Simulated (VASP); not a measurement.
Wanted: the native input for a VASP 6.6.1 run.

| Quantity | Value |
| --- | --- |
| Task | single point |
| Functional | PBEsol |
| Potentials or basis | VASP PAW PBE potentials, release 64 (Al, O) |
| Cutoff | 600 eV |
| k mesh | 9 × 9 × 3 |
| Occupations | gaussian, width 0.01 eV |
| Spin | no spin polarisation |
| Dipole correction | no |
| Further INCAR settings | ALGO = Normal; EDIFF = 1e-06; NBANDS = 20 |

The structure of Al2O3 lies in POSCAR:

```
Al2O3
1.0
    3.0174825400      0.0000000000      0.0000000000
   -1.5087412700      2.6132165400      0.0000000000
    0.0000000000      0.0000000000      7.5746360000
Al O
2 3
Direct
    0.0000000000      0.0000000000      0.2779510000
    0.0000000000      0.0000000000      0.7220490000
    0.3333333333      0.6666666667      0.1994540000
    0.6666666667      0.3333333333      0.8005460000
    0.0000000000      0.0000000000      0.5000000000
```

The input as run:

INCAR

```
SYSTEM = Al2O3
ALGO = Normal
EDIFF = 1E-6
ENCUT = 600
GGA = PS
GGA_COMPAT = .False.
ISIF = 2
ISMEAR = 0
LASPH = .True.
LCHARG = .False.
LREAL = .False.
LWAVE = .False.
NBANDS = 20
NELM = 120
PREC = Accurate
SIGMA = 0.01
```

KPOINTS

```
k-points
0
Gamma
  9 9 3
  0 0 0
```

Potentials or basis: VASP PAW PBE potentials, release 64 (Al, O).

Command:

```console
$ cat potpaw_PBE.64/Al/POTCAR potpaw_PBE.64/O/POTCAR > POTCAR
$ mpirun -np 1 vasp_std > vasp.out
```

Results of the run:

```yaml
Pressure: -3.7 GPa
Largest_force: 0.189 eV/Å
Band_gap_on_the_k_mesh: 2.20 eV
```

Caveat: the cell stands under tension; the PAW data sets were made with another functional, which shifts forces and pressure a little.

Wall time 28 s on 1 thread of AMD EPYC 7R13 Processor (Zen 3), with other jobs on the host, peak memory 0.16 GiB.
